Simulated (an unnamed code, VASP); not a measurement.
CdSe: VASP beside the unnamed code

```
Cd Se
1.0
     0.00000    3.06778    3.06778
     3.06778    0.00000    3.06778
     3.06778    3.06778    0.00000
Cd Se
1 1
Cartesian
  0.0000 0.0000 0.0000
  1.5339 1.5339 1.5339
```

Alike in both runs: task single point; functional HSE06; k mesh 4 × 4 × 4; no spin polarisation.

```csv
,VASP,unnamed code
version,VASP 6.6.1,unnamed code
potentials or method,"VASP PAW PBE potentials, release 64 (Cd, Se)","plane waves, PAW"
plane-wave cutoff (eV),520,420
occupations,"gaussian, width 0.01 eV",fixed
valence electrons in the cell,18,36
```

The unnamed code gave:

| Quantity | Value |
| --- | --- |
| gap on the k mesh at the Fermi level (eV) | 1.50 |
| pressure (GPa) | 0.4 |

Q: What did VASP give for the same quantities?

A: gap on the k mesh at the Fermi level (eV): 1.50; pressure (GPa): 0.5.

VASP's potentials hold 18 valence electrons a cell and the unnamed code's 36, so a difference there can come from the potentials and not from the codes. The unnamed code's warnings: stress exchange threshold loose, stress scf threshold loose.

The k mesh is coarse, so the values compare programs but aren't converged.

Run times:

- unnamed code: 66 s of wall time on 4 threads (processor not recorded), started by `dft run input.yaml --threads 4 --pin off --max-ram 3686MiB --backend cpu --events-out ev --progress --plain --runs-dir out`.

Each run was timed once on a shared host, so it is rough. A time includes anything else that the run computed. The unnamed code was a development build.
